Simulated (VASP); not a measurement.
# Ti: single point with PBE

The system is Ti.

```
Ti
1.0
    -1.65182    1.65182    1.65182
     1.65182   -1.65182    1.65182
     1.65182    1.65182   -1.65182
Ti
1
Cartesian
  0.0000 0.0000 0.0000
```

This isn't the form of Ti at room conditions, which is hcp.

```yaml
Program: VASP 6.6.1
Task: single point
Functional: PBE
Potentials_or_basis: VASP PAW PBE potentials, release 64 (Ti_sv)
Cutoff: 520 eV
k_mesh: 22 × 22 × 22
Occupations: gaussian, width 0.15 eV
Spin: collinear spin
Starting_moments: "[0.2] μB"
Fixed_moment: 0.2 μB
```

The pressure is -4.4 GPa, the net moment is 0.20 μB per cell and the site moments are Ti +0.14 μB. The valence electrons inside the program's atomic spheres are Ti 10.22.

Wall time 84 s on 1 thread of Intel(R) Xeon(R) 6975P-C (Granite Rapids), with other jobs on the host, peak memory 0.25 GiB.

Caveat: the cell stands under tension; the total moment is fixed, so each spin has its own Fermi level and the state may be an excited one.
